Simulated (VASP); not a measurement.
Input of a VASP 6.6.1 run:

File INCAR:

```
PREC = Accurate ; ENCUT = 520
EDIFF = 1E-8 ; ISMEAR = -1
SIGMA = 0.05 ; LREAL = F
LASPH = T ; NELM = 120
ALGO = Normal ; ISIF = 2
LWAVE = F ; LCHARG = F
GGA = PS ; LEFG = T
NBANDS = 12 ; GGA_COMPAT = F
```

Contents of KPOINTS:

```
regular mesh
0
Gamma
  9 9 14
```

The input POSCAR:

```
Be
1.0
    3.7468140000      0.0000000000      0.0000000000
    0.0000000000      3.7468140000      0.0000000000
    0.0000000000      0.0000000000      2.2356544000
Be
4
Direct
    0.2974080000      0.2974080000      0.0000000000
    0.7025920000      0.7025920000      0.0000000000
    0.2025920000      0.7974080000      0.5000000000
    0.7974080000      0.2025920000      0.5000000000
```

Potentials or basis: VASP PAW PBE potentials, release 64 (Be).

Command:

```console
$ cat potpaw_PBE.64/Be/POTCAR > POTCAR
$ mpirun -np 1 vasp_std > vasp.out
```

Task: Predict the largest force.

Result: 0.071 eV/Å.

Task: Predict the band gap on the k mesh.

Result: Zero (bands 4 and 5 overlap by 2.08 eV).

Electric field gradients, principal values (V/Å²):
```tsv
atom	least	middle	greatest (by size)
1 Be	-0.770	-1.072	1.842
2 Be	-0.770	-1.072	1.842
3 Be	-0.770	-1.072	1.842
4 Be	-0.770	-1.072	1.842
```

Caveat: the cell differs from its parent crystal (zz strain of -2 %); without QUAD_EFG the Cq values of the log hold for a quadrupole moment of 1 mb, not for the nuclei; the PAW data sets were made with another functional, which shifts forces and pressure a little.

Run time: the VASP run behind this (4 atoms in its input) took 27 s on one MPI rank of Intel Xeon 8481C. The host was shared, so the time is rough.
